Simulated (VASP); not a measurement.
# MgO in VASP: a series of runs

MgO is run at these levels: PBE+D3(BJ); tasks: single point.

Program: VASP 6.6.1. These are calculated values, not measurements. Logs are shortened: lines on timing, memory, paths and dates and some standing lists are left out, and cuts for length are marked.

## (1) The cell of the first run

The cell holds a slab with vacuum, 4 atoms: a = 3.294 Å, b = 3.294 Å, c = 17.500 Å, α = 90.00°, β = 90.00°, γ = 120.00°.

## (2) Single point, PBE+D3(BJ) (layers slid over each other)

The input, INCAR:

```
ALGO = Normal ; DIPOL = 0.5 0.5 0.367
EDIFF = 1E-6 ; ENCUT = 520
GGA = PE ; GGA_COMPAT = False
IDIPOL = 3 ; ISIF = 2
ISMEAR = 0 ; IVDW = 12
LASPH = True ; LCHARG = False
LDIPOL = True ; LREAL = False
LWAVE = False ; NBANDS = 16
NELM = 120 ; NELMDL = -8
PREC = Accurate ; SIGMA = 0.05
```

The input, KPOINTS:

```
k-points
0
Gamma
  9 9 1
```

The input, POSCAR:

```
MgO
1.0
    3.2942177689      0.0000000000      0.0000000000
   -1.6471088845      2.8528762735      0.0000000000
    0.0000000000      0.0000000000     17.5000000000
Mg O
2 2
Direct
    0.3333333333      0.6666666667      0.2571428571
    0.5000000000      1.3333333333      0.4771428571
    0.6666666667      0.3333333333      0.2571428571
    0.1666666667      1.6666666667      0.4771428571
```

Potentials or basis: VASP PAW PBE potentials, release 64 (Mg, O).

On the command line:

```sh
$ cat potpaw_PBE.64/Mg/POTCAR potpaw_PBE.64/O/POTCAR > POTCAR
$ mpirun -np 1 vasp_std > vasp.out
```

OUTCAR:

```text
EDIFF = 1E-6
   ENCUT = 520
   GGA = PE
   ISIF = 2
   ISMEAR = 0
   IVDW = 12
   LASPH = True
   LREAL = False
   NELM = 120
   NELMDL = -8
   PREC = Accurate
 IVDW          = 12

 ion  position               nearest neighbor table
   1  0.333  0.667  0.257-   3 1.90   3 1.90   3 1.90
   2  0.500  0.333  0.477-   4 1.90   4 1.90   4 1.90
   3  0.667  0.333  0.257-   1 1.90   1 1.90   1 1.90
   4  0.167  0.667  0.477-   2 1.90   2 1.90   2 1.90

  LATTYP: Found a hexagonal cell.
 ALAT       =     3.2942177689
 C/A-ratio  =     5.3123385361

  Lattice vectors:

 A1 = (   3.2942177689,   0.0000000000,   0.0000000000)
 A2 = (  -1.6471088845,   2.8528762735,   0.0000000000)
 A3 = (   0.0000000000,   0.0000000000,  17.5000000000)

Analysis of symmetry for initial positions (statically):
=====================================================================
 Subroutine PRICEL returns:
 Original cell was already a primitive cell.

 Routine SETGRP: Setting up the symmetry group for a
 hexagonal supercell.

 Subroutine GETGRP returns: Found  2 space group operations
 (whereof  1 operations were pure point group operations)
 out of a pool of 24 trial point group operations.

The static configuration has the point symmetry C_1 .
 The point group associated with its full space group is S_2 .

Analysis of symmetry for dynamics (positions and initial velocities):
=====================================================================
 Subroutine PRICEL returns:
 Original cell was already a primitive cell.

 Routine SETGRP: Setting up the symmetry group for a
 hexagonal supercell.

 Subroutine GETGRP returns: Found  2 space group operations
 (whereof  1 operations were pure point group operations)
 out of a pool of 24 trial point group operations.

The dynamic configuration has the point symmetry C_1 .
 The point group associated with its full space group is S_2 .

 Subroutine INISYM returns: Found  2 space group operations
 (whereof  1 operations are pure point group operations),
 and found     1 'primitive' translations

----------------------------------------------------------------------------------------

                                     Primitive cell

  volume of cell :     164.4649

  direct lattice vectors                    reciprocal lattice vectors
     3.294217769  0.000000000  0.000000000     0.303562202  0.175261719  0.000000000
[... 100 lines left out ...]
   PSTRESS=    0.0 pullay stress
   NELECT =      16.0000    total number of electrons
   NUPDOWN=      -1.0000    fix difference up-down
   EMIN   =  10.00;   EMAX   =-10.00  energy-range for DOS
   EFERMI =   0.00;   METHOD = LEGACY
   ISMEAR =     0;   SIGMA  =   0.05  broadening in eV -4-tet -1-fermi 0-gaus
   EFERMI_NEDOS =   21; number of points for ismear=-14 and -15
   IALGO  =     38    algorithm
   IMIX   =      4    mixing-type and parameters
     AMIX     =   0.40;   BMIX     =  1.00
     AMIX_MAG =   1.60;   BMIX_MAG =  1.00
  volume/ion in A,a.u.               =      41.12       277.47
  Fermi-wavevector in a.u.,A,eV,Ry     =   0.752934  1.422839  7.713279  0.566910
  Thomas-Fermi vector in A             =   1.850259
   LORBIT       =      0    0 simple, 1 ext, 2 COOP (PROOUT), +10 PAW based schemes
   GGA     = PE    functional components
   LHFCALC =     F    Hartree Fock is set to
   AEXX    =    0.0000 exact exchange contribution
   IVDW    =    12    specifies the selected vdW correction
   LEPSILON=     F    determine dielectric tensor
   LRPA    =     F    only Hartree local field effects (RPA)
 non-spin polarized calculation
 Gauss-broadening in eV      SIGMA  =   0.05
  energy-cutoff  :      520.00
  volume of cell :      164.46
 maximum number of plane-waves:      4470
 NGX is ok and might be reduce to    28
   NGX = 13   NGY = 13   NGZ = 65

 dipolmoment           0.000000      0.000000      0.000104 electrons x Angstroem

 number of electron      15.9999998 magnetization

 dipolmoment           0.000000      0.000000     -0.000000 electrons x Angstroem

 Free energy of the ion-electron system (eV)
  ---------------------------------------------------
  ext. energy  EPLUGINS =         0.00000000
  ---------------------------------------------------
  free energy    TOTEN  =       -22.01498725 eV

  energy without entropy =      -22.01498725  energy(sigma->0) =      -22.01498725

 E-fermi :  -3.3388     XC(G=0):  -3.8062

 val. band max:       -3.6362410109   @ k =   0.3333   0.3333   0.0000
 cond. band min:      -0.6393594909   @ k =   0.0000   0.0000   0.0000
 fundamental gap:      2.9968815200
 Fermi energy:        -3.3387938446

 k-point     1 :       0.0000    0.0000    0.0000
  band No.  band energies     occupation
      1     -19.0296      2.00000
      2     -19.0032      2.00000
      3      -4.9495      2.00000
      4      -4.3393      2.00000
      5      -3.9976      2.00000
      6      -3.9942      2.00000
[... 433 lines left out ...]
      3      -5.7791      2.00000
      4      -5.7163      2.00000
      5      -4.3662      2.00000
      6      -4.3501      2.00000
[... 8 lines left out ...]
     15       6.0734      0.00000
     16       6.4791      0.00000

 [... further k-points ...]

------------------------ aborting loop because EDIFF is reached ----------------------------------------

 vacuum level on the upper side and lower side of the slab       (xc-potential included)        -0.104        -0.104

 Edisp (eV)   -0.44261

 E8    (eV) :    -0.1795

  FORCE on cell =-STRESS in cart. coord.  units (eV):
  Direction    XX          YY          ZZ          XY          YZ          ZX
  --------------------------------------------------------------------------------------
  -------------------------------------------------------------------------------------
  Total      -0.06564     0.00036    -0.69901     0.01163    -0.00417     0.20792
  in kB      -0.63947     0.00349    -6.80957     0.11332    -0.04065     2.02552
  external pressure =       -2.48 kB  Pullay stress =        0.00 kB

 VOLUME and BASIS-vectors are now :
 -----------------------------------------------------------------------------
  energy-cutoff  :      520.00
  volume of cell :      164.46
      direct lattice vectors                 reciprocal lattice vectors
     3.294217769  0.000000000  0.000000000     0.303562202  0.175261719  0.000000000
    -1.647108884  2.852876274  0.000000000     0.000000000  0.350523438  0.000000000
     0.000000000  0.000000000 17.500000000     0.000000000  0.000000000  0.057142857

 POSITION                                       TOTAL-FORCE (eV/Angst)
 -----------------------------------------------------------------------------------
     -0.00000      1.90192      4.50000        -0.025287      0.006293      0.160355
      1.09807      0.95096      8.35000         0.025287     -0.006293     -0.160355
      1.64711      0.95096      4.50000        -0.028595     -0.005163      0.008321
     -0.54904      1.90192      8.35000         0.028595      0.005163     -0.008321
 -----------------------------------------------------------------------------------
    total drift:                                0.000006      0.000026      0.000038

  FREE ENERGIE OF THE ION-ELECTRON SYSTEM (eV)
  ---------------------------------------------------
  free  energy   TOTEN  =       -22.4575950160 eV

  energy  without entropy=      -22.4575950160  energy(sigma->0) =      -22.45759502

 vacuum level on the upper side and lower side of the slab         1.786         1.786
```

OSZICAR:

```text
N       E                     dE             d eps       ncg     rms          rms(c)
DAV:   1     0.116574947266E+03    0.11657E+03   -0.56965E+03  1312   0.741E+02
DAV:   2    -0.112534100737E+02   -0.12783E+03   -0.11529E+03  2168   0.177E+02
DAV:   3    -0.282480253693E+02   -0.16995E+02   -0.16879E+02  1456   0.751E+01
[... 15 lines left out ...]
DAV:  19    -0.220149070535E+02   -0.87204E-04   -0.80678E-06  1536   0.168E-02    0.609E-03
DAV:  20    -0.220149777385E+02   -0.70685E-04   -0.75088E-06  1456   0.134E-02    0.798E-04
DAV:  21    -0.220149849599E+02   -0.72214E-05   -0.34284E-07  1184   0.326E-03    0.333E-04
DAV:  22    -0.220149872206E+02   -0.22607E-05   -0.15367E-07  1024   0.155E-03    0.969E-05
DAV:  23    -0.220149872476E+02   -0.26960E-07   -0.19500E-08  1416   0.557E-04
   1 F= -.22457595E+02 E0= -.22457595E+02  d E =-.634505E-18
```

Run time: 2.6 min. Hardware: 1 thread of Intel Xeon (Emerald Rapids), shared host; peak memory 0.37 GiB.

Results:

* Free energy: -22.4576 eV
* Largest force: 0.162 eV/Å
* Band gap on the k mesh: 3.00 eV (least direct gap 3.35 eV)
* Dispersion energy per atom: -0.111 eV

Forces on the atoms (eV/Å):
```
Mg  -0.025  0.006  0.160
Mg   0.025 -0.006 -0.160
O   -0.029 -0.005  0.008
O    0.029  0.005 -0.008
```

Caveat: the cell differs from its parent crystal (layers slid over each other).

## (3) Single point, PBE+D3(BJ) (layers slid over each other)

The input, INCAR:

```
SYSTEM = MgO
PREC = Accurate
ENCUT = 520
EDIFF = 1E-6
ISMEAR = 0
SIGMA = 0.05
LREAL = .False.
LASPH = .True.
NELM = 120
ALGO = Normal
ISIF = 2
LWAVE = .False.
LCHARG = .True.
LDIPOL = .True.
IDIPOL = 3
DIPOL = 0.5 0.5 0.367
GGA = PE
IVDW = 12
LELF = .True.
LVHAR = .True.
LVACPOTAV = .True.
NBANDS = 16
GGA_COMPAT = .False.
NELMDL = -8
```

The input, KPOINTS:

```
Automatic mesh
0
Gamma
  9 9 1
  0 0 0
```

The input, POSCAR:

```
MgO
1.0
    3.2942177689      0.0000000000      0.0000000000
   -1.6471088845      2.8528762735      0.0000000000
    0.0000000000      0.0000000000     17.5000000000
Mg O
2 2
Direct
    0.3333333333      0.6666666667      0.2571428571
    0.8333333333      1.0000000000      0.4771428571
    0.6666666667      0.3333333333      0.2571428571
    0.5000000000      1.3333333333      0.4771428571
```

Potentials or basis: VASP PAW PBE potentials, release 64 (Mg, O).

On the command line:

```sh
$ cat potpaw_PBE.64/Mg/POTCAR potpaw_PBE.64/O/POTCAR > POTCAR
$ mpirun -np 1 vasp_std > vasp.out
```

Wall time 5.6 min (1 thread of Intel Xeon 8481C, shared host); peak memory 0.37 GiB.

Results (log left out):

| Item | Value |
| --- | --- |
| Free energy | -22.4099 eV |
| Largest force | 0.087 eV/Å |
| Band gap on the k mesh | 2.87 eV (least direct gap 3.31 eV) |
| Dispersion energy per atom | -0.111 eV |

Forces in eV/Å, atoms in the order of the input:
```
Mg  -0.004 -0.011  0.086
Mg   0.004  0.011 -0.086
O    0.028 -0.006 -0.022
O   -0.028  0.006  0.022
```

Levels at points of the mesh, in eV from the valence-band top:
| k point | band 5 | band 6 | band 7 | band 8 | band 9 | band 10 | band 11 | band 12 |
| --- | --- | --- | --- | --- | --- | --- | --- | --- |
| (0.00, 0.00, 0.00) | -0.46 | -0.45 | -0.45 | -0.44 | 2.87 | 4.03 | 5.05 | 6.21 |

Caveat: the cell differs from its parent crystal (layers slid over each other).
